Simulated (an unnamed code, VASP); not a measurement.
## HfN in VASP and in the unnamed code

```
CELL_PARAMETERS angstrom
0.00000 2.23641 2.25900
2.23641 0.00000 2.25900
2.23641 2.23641 0.00000
ATOMIC_POSITIONS crystal
Hf 0.00000 0.00000 0.00000
N 0.50000 0.50000 0.50000
```

Change from the starting cell: strain -0.0100 x Voigt [1, 1, 0, 0, 0, 0], atoms carried along.

Alike in both runs: task single point; functional r2SCAN; k mesh 18 × 18 × 18; occupations gaussian, width 0.15 eV; no spin polarisation.

|  | VASP | unnamed code |
| --- | --- | --- |
| version | VASP 6.6.1 | unnamed code |
| potentials or method | VASP PAW PBE potentials, release 64 (Hf_pv, N) | scalar-relativistic, plane waves, PAW |
| plane-wave cutoff (eV) | 520 | 500 |
| valence electrons in the cell | 15 | 31 |

|  | VASP | unnamed code | unnamed code less VASP |
| --- | --- | --- | --- |
| gap on the k mesh at the Fermi level (eV) | none | none | - |
| pressure (GPa) | 4.8 | 7.5 | +2.73 |
| traceless stress, the component that is largest in VASP (GPa) | -3.49 | -3.55 | -0.057 |

VASP's potentials were made for PBE, not for r2SCAN. A gap of «none» marks a metal or a gap that the smearing closes. VASP's potentials hold 15 valence electrons a cell and the unnamed code's 31, so a difference there can come from the potentials and not from the codes.

Neither program's run includes spin-orbit coupling.

Cost of the runs:

- unnamed code: 38 s of wall time on 1 thread of an Intel Xeon at 2.5 GHz (Skylake/Cascade Lake), started by `dft run input.yaml --threads 1 --pin off --max-ram 2560MiB --backend cpu --events-out ev --progress --plain --runs-dir out`.

Each time is that of a single run on a shared host, so it is rough. A time includes anything else that the run computed. The unnamed code was a development build.
